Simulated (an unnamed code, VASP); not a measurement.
MoS2: VASP beside the unnamed code

INCAR

```
SYSTEM = MoS2
ALGO     = Normal         ! electronic algorithm
EDIFF    = 1E-7           ! SCF threshold, eV
EDIFFG   = -0.01          ! ionic threshold
ENCUT    = 600            ! plane-wave cutoff, eV
GGA      = PS             ! functional
IBRION   = 2              ! ionic algorithm
ISIF     = 3              ! what is computed and relaxed
ISMEAR   = -1             ! smearing method
IVDW     = 12             ! dispersion correction
LASPH    = .True.         ! aspherical terms in the spheres
LCHARG   = .False.        ! write CHGCAR
LREAL    = .False.        ! projectors in reciprocal space
LWAVE    = .False.        ! write WAVECAR
NELM     = 60             ! most SCF steps
NSW      = 60             ! ionic steps
PREC     = Accurate       ! precision mode
SIGMA    = 0.05           ! smearing width, eV
```

KPOINTS

```
k-points
0
Gamma
  9 9 4
  0 0 0
```

Contents of POSCAR:

```
MoS2
1.0
    3.2274645616      0.0000000000      0.0000000000
   -1.6137322808      2.7950663001      0.0000000000
    0.0000000000      0.0000000000      6.3124734200
Mo S
1 2
Direct
    0.0000000000      0.0000000000      0.5000000000
    0.6666666667      0.3333333333      0.7446806800
    0.3333333333      0.6666666667      0.2553193200
```

Contents of input.yaml:

```yaml
crystal:
  lattice:
    - [3.2274645616, 0.0, 0.0]
    - [-1.6137322808, 2.7950663001, 0.0]
    - [0.0, 0.0, 6.31247342]
  atoms:
    - { symbol: Mo, position: [0.0, 0.0, 0.5] }
    - { symbol: S, position: [0.6666666667, 0.3333333333, 0.74468068] }
    - { symbol: S, position: [0.3333333333, 0.6666666667, 0.25531932] }
hamiltonian:
  xc: pbesol
  pseudopotentials: { kind: paw }
  dispersion: d3bj
kpoints:
  mp_grid: { grid: [9, 9, 4] }
scf:
  occupations: { method: fermi_dirac, width: 0.05 }
output:
  forces: true
  stress: true
  write_density: true
  write_potential: true
  elf: true
  volumetric_format: npy
relax:
  f_tol: 0.01
  max_steps: 40
  cell: { stress_tol: 0.05 }
```

Alike in both runs: task relaxation of cell and atoms; functional PBEsol; dispersion D3(BJ); k mesh 9 × 9 × 4; occupations fermi-dirac, width 0.05 eV; no spin polarisation.

|  | VASP | unnamed code |
| --- | --- | --- |
| version | VASP 6.6.1 | unnamed code |
| potentials or method | VASP PAW PBE potentials, release 64 (Mo_sv, S) | unnamed-code PAW |
| plane-wave cutoff (eV) | 600 | 420 |
| valence electrons in the cell | 26 | 26 |

The unnamed code gave:

| Quantity | Value |
| --- | --- |
| gap on the k mesh at the Fermi level, each at its own relaxed structure (eV) | none |
| relaxed volume (Å³/atom) | 15.79 |
| relaxed cell length with the largest relative difference (Å) | 5.559 |

Problem. Estimate VASP's values.

Solution. gap on the k mesh at the Fermi level, each at its own relaxed structure (eV): none; relaxed volume (Å³/atom): 15.84; relaxed cell length with the largest relative difference (Å): 5.581.

VASP's potentials were made for PBE, not for PBEsol. A gap of «none» marks a metal or a gap that the smearing closes.

Noted on VASP's run: the volume moved by over 15 %. Noted on the unnamed code's run: the volume moved by over 15 %; the plane-wave basis is chosen anew once the cell has moved, so the energies of steps on either side of that aren't comparable.

Run times:

- unnamed code: 18 s of wall time on 2 threads of an Intel Xeon at 2.5 GHz (Skylake/Cascade Lake), started by `dft run input.yaml --threads 2 --pin off --max-ram 5632MiB --backend cpu --events-out ev --progress --plain --runs-dir out`.

Each time is that of a single run on a shared host, so it is rough. The unnamed code's time covers its whole relaxation, of 7 steps. The unnamed code was a development build. These times show the scale of the cost.
